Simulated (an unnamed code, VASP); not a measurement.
# One calculation of Si2Ni, two programs

File INCAR:

```
PREC = Accurate
ENCUT = 600
EDIFF = 1E-6
ISMEAR = -1
SIGMA = 0.05
LREAL = False
LASPH = True
NELM = 100
ALGO = Normal
ISIF = 3
LWAVE = False
LCHARG = False
GGA = PE
IBRION = 2
NSW = 60
EDIFFG = -0.005
```

Contents of KPOINTS:

```
regular mesh
0
Gamma
  14 14 14
```

Contents of POSCAR:

```
Si2Ni
1.0
   -1.4781007833      1.4781007833      3.6213469191
    1.4781007833     -1.4781007833      3.6213469191
    1.4781007833      1.4781007833     -3.6213469191
Ni Si
1 2
Direct
    0.0000000000      0.0000000000      0.0000000000
    0.3350000000      0.3350000000      0.0000000000
   -0.3350000000     -0.3350000000      0.0000000000
```

Input for the unnamed code:

```yaml
crystal:
  lattice:
    - [-1.4781007833, 1.4781007833, 3.6213469191]
    - [1.4781007833, -1.4781007833, 3.6213469191]
    - [1.4781007833, 1.4781007833, -3.6213469191]
  atoms:
    - { symbol: Ni, position: [0.0, 0.0, 0.0] }
    - { symbol: Si, position: [0.335, 0.335, 0.0] }
    - { symbol: Si, position: [-0.335, -0.335, 0.0] }
kpoints:
  mp_grid: { grid: [14, 14, 14] }
scf:
  occupations: { method: fermi_dirac, width: 0.05 }
hamiltonian:
  xc: pbe
  pseudopotentials: { kind: paw }
output:
  forces: true
  stress: true
  write_density: true
  write_potential: true
  elf: true
  volumetric_format: npy
relax:
  f_tol: 0.005
  max_steps: 40
  cell: {}
```

Alike in both runs: task relaxation of cell and atoms; functional PBE; k mesh 14 × 14 × 14; occupations fermi-dirac, width 0.05 eV; no spin polarisation.

```csv
,VASP,unnamed code
version,VASP 6.6.1,unnamed code
potentials or method,"VASP PAW PBE potentials, release 64 (Ni, Si)","PAW with the unnamed code's default frozen-core files, scalar-relativistic"
plane-wave cutoff (eV),600,420
valence electrons in the cell,18,26
```

The unnamed code gave:

```
relaxed volume (Å³/atom)                                                      : 12.86
relaxed length of the cell vector where the two differ most in proportion (Å) : 4.226
```

Task: What did VASP give for the same quantities?

Result: Relaxed volume (Å³/atom): 12.86; relaxed length of the cell vector where the two differ most in proportion (Å): 4.228.

VASP's potentials hold 18 valence electrons a cell and the unnamed code's 26, so a difference there can come from the potentials and not from the codes.

Noted on VASP's run: the volume moved by over 15 %.

Time and hardware:

|  | unnamed code | VASP |
| --- | --- | --- |
| wall time | 49 s | not given |
| run on | 1 thread | 1 core |
| processor | Intel Xeon 6975P-C (Granite Rapids) | AMD EPYC 9R45 (Zen 5) |
| launch command | `dft run input.yaml --threads 1 --pin off --max-ram 3072MiB --backend cpu --events-out ev --progress --plain --runs-dir out` | `mpirun -np 1 vasp_std > vasp.out` |

Each time is that of a single run on a host shared with other jobs, which can slow it. The unnamed code's time covers its whole relaxation, of 11 steps. The unnamed code was a development build.
